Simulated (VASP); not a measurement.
**PbS: single point with PBE+D3(BJ)**

The system is PbS.

```
Pb S
1.0
     8.38780    0.00000    0.00000
     0.00000    4.19367    0.00000
     0.00000    0.00000    5.94930
Pb S
4 4
Direct
  0.12478 0.75000 0.75023
  0.62478 0.75000 0.74977
  0.87522 0.25000 0.24977
  0.37522 0.25000 0.25023
  0.87538 0.25000 0.75031
  0.37538 0.25000 0.74969
  0.12462 0.75000 0.24969
  0.62462 0.75000 0.25031
```

| Item | Value |
| --- | --- |
| Program | VASP 6.6.1 |
| Task | single point |
| Functional | PBE |
| Dispersion | D3(BJ) |
| Potentials or basis | VASP PAW PBE potentials, release 64 (Pb_d, S) |
| Cutoff | 520 eV |
| k mesh | 4 × 6 × 4 |
| Occupations | fermi-dirac, width 0.02 eV |
| Spin | no spin polarisation |
| Dipole correction | no |
| Further INCAR settings | ALGO = Normal; EDIFF = 1e-07; NBANDS = 50 |

```json
{
  "Pressure": "-0.1 GPa",
  "Largest force": "0.005 eV/Å",
  "Band gap on the k mesh": "0.37 eV",
  "Dispersion energy per atom": "-0.346 eV"
}
```

Forces on the atoms (eV/Å):
```
Pb   0.004  0.000 -0.004
Pb   0.004  0.000  0.004
Pb  -0.004  0.000  0.004
Pb  -0.004  0.000 -0.004
S   -0.004  0.000 -0.004
S   -0.004  0.000  0.004
S    0.004  0.000  0.004
S    0.004  0.000 -0.004
```

Levels at points of the mesh, in eV from the valence-band top:
| k point | band 38 | band 39 | band 40 | band 41 | band 42 | band 43 |
| --- | --- | --- | --- | --- | --- | --- |
| (0.00, 0.00, 0.00) | -1.88 | -0.78 | -0.78 | 1.44 | 1.44 | 2.44 |
| (0.50, 0.00, 0.00) | -1.85 | -1.20 | -1.20 | 2.69 | 2.69 | 3.34 |
| (0.00, 0.50, 0.00) | -1.88 | -0.78 | -0.78 | 1.44 | 1.44 | 2.44 |
| (0.50, 0.50, 0.00) | -2.20 | -2.20 | -2.20 | 3.42 | 3.42 | 3.42 |
| (0.00, 0.00, 0.50) | -1.74 | 0.00 | 0.00 | 0.37 | 0.37 | 1.96 |
| (0.50, 0.00, 0.50) | -1.10 | -1.09 | -1.09 | 1.60 | 1.60 | 1.61 |
| (0.00, 0.50, 0.50) | -1.04 | 0.00 | 0.00 | 0.37 | 0.37 | 1.96 |
| (0.50, 0.50, 0.50) | -1.00 | -1.00 | -1.00 | 1.55 | 1.55 | 1.55 |

Wall time 2.7 min on 1 thread of Intel(R) Xeon(R) 6975P-C (Granite Rapids) (shared host), peak memory 0.48 GiB.

Caveat: spin-orbit coupling is left out, which moves the levels of the heavy elements. A k mesh can miss the band edges.
